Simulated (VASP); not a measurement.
Write the native input for VASP 6.6.1 that does the following.

```yaml
Task: single point
Functional: PBE
Potentials_or_basis: VASP PAW PBE potentials, release 64 (Zr_sv, Si)
Cutoff: 520 eV
k_mesh: 6 × 6 × 6
Occupations: gaussian, width 0.1 eV
Spin: no spin polarisation
Dipole_correction: no
Further_INCAR_settings: ALGO = Normal; EDIFF = 1e-06; NBANDS = 21
```

The structure of Zr2Si lies in POSCAR:

```
Zr2Si
1.0
    0.0000000000      3.1885796785      3.1885796785
    3.1885796785      0.0000000000      3.1885796785
    3.1885796785      3.1885796785      0.0000000000
Zr Si
2 1
Direct
    0.7500000000      0.7500000000      0.7500000000
    0.2500000000      0.2500000000      0.2500000000
    0.0000000000      0.0000000000      0.0000000000
```

The input as run:

INCAR

```
  ALGO = Normal
  EDIFF = 1E-6
  ENCUT = 520
  GGA = PE
  ISIF = 2
  ISMEAR = 0
  LASPH = T
  LCHARG = F
  LREAL = F
  LWAVE = F
  NBANDS = 21
  NELM = 60
  PREC = Accurate
  SIGMA = 0.1
```

KPOINTS

```
k-points
0
Gamma
  6 6 6
```

Potentials or basis: VASP PAW PBE potentials, release 64 (Zr_sv, Si).

Launch:

```bash
$ cat potpaw_PBE.64/Zr_sv/POTCAR potpaw_PBE.64/Si/POTCAR > POTCAR
$ mpirun -np 1 vasp_std > vasp.out
```

Results of the run:

```
Pressure               : 0.1 GPa
Band gap on the k mesh : zero (band 14 reaches 8.31 eV, above the bottom of band 15 at 7.53 eV)
```

It took 15 s on 1 thread of Intel(R) Xeon(R) 6975P-C (Granite Rapids), with other jobs on the host, peak memory 0.2 GiB.
